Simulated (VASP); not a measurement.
Input of a VASP 6.6.1 run:

Contents of INCAR:

```
SYSTEM = Pt2Br
PREC = Accurate ; ENCUT = 500
EDIFF = 1E-6 ; ISMEAR = 0
SIGMA = 0.1 ; LREAL = .FALSE.
LASPH = .TRUE. ; NELM = 200
ALGO = Normal ; ISIF = 2
LWAVE = .FALSE. ; LCHARG = .FALSE.
ISPIN = 2 ; MAGMOM = 1 1 0
LORBIT = 11 ; LMAXMIX = 4
GGA = PE ; NBANDS = 24
GGA_COMPAT = .FALSE.
```

The input KPOINTS:

```
Automatic mesh
0
G
  6 6 6
  0 0 0
```

File POSCAR:

```
Pt2Br
1.0
    0.0000000000      3.1337223400      3.1337223400
    3.1337223400      0.0000000000      3.1337223400
    3.1337223400      3.1337223400      0.0000000000
Pt Br
2 1
Direct
    0.2500000000      0.2500000000      0.2500000000
    0.5000000000      0.5000000000      0.5000000000
    0.0000000000      0.0000000000      0.0000000000
```

Potentials or basis: VASP PAW PBE potentials, release 64 (Pt, Br).

Command:

```sh
$ cat potpaw_PBE.64/Pt/POTCAR potpaw_PBE.64/Br/POTCAR > POTCAR
$ mpirun -np 1 vasp_std > vasp.out
```

Problem. What does it give for the site moments?

Solution. Pt +0.53, +0.49; Br +0.14 μB.

Problem. Estimate the pressure.

Solution. 3.2 GPa.

Caveat: the cell stands under pressure.

The PBE single point behind this (3 atoms in its input) took 81 s (wall time) on one MPI rank of Intel Xeon 8481C. The host was shared with other jobs.
